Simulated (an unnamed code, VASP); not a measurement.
# CdS in VASP and in the unnamed code

```
CELL_PARAMETERS angstrom
4.34200 0.00000 0.00000
-2.17100 3.76028 0.00000
0.00000 0.00000 5.71177
ATOMIC_POSITIONS crystal
Cd 0.33333 0.66667 0.25000
Cd 0.66667 0.33333 0.75000
S 0.66667 0.33333 0.25000
S 0.33333 0.66667 0.75000
```

Alike in both runs: task single point; functional PBE; k mesh 6 × 6 × 4; no spin polarisation.

|  | VASP | unnamed code |
| --- | --- | --- |
| version | VASP 6.6.1 | unnamed code |
| potentials or method | VASP PAW PBE potentials, release 64 (Cd, S) | plane waves, PAW |
| plane-wave cutoff (eV) | 520 | 420 |
| occupations | gaussian, width 0.01 eV | fixed |
| valence electrons in the cell | 36 | 52 |

|  | VASP | unnamed code | unnamed code less VASP |
| --- | --- | --- | --- |
| gap on the k mesh at the Fermi level (eV) | 1.09 | 1.10 | +0.011 |
| pressure (GPa) | 4.5 | 4.1 | -0.42 |
| traceless stress, the component that is largest in VASP (GPa) | -0.90 | -0.77 | +0.130 |

VASP's potentials hold 36 valence electrons a cell and the unnamed code's 52, so a difference there can come from the potentials and not from the codes.

Run times:

|  | VASP | unnamed code |
| --- | --- | --- |
| wall time | not given | 1.7 s |
| run on | 1 core | 2 threads |
| processor | Intel Xeon Platinum 8259CL (Skylake/Cascade Lake) | Arm Neoverse V1 |
| launch command | `mpirun -np 1 vasp_std > vasp.out` | `dft run input.yaml --threads 2 --pin off --max-ram 2764MiB --backend cpu --events-out ev --progress --plain --runs-dir out` |

Each run was timed once on a shared host, so it is rough. A time includes anything else that the run computed. The unnamed code was a development build.
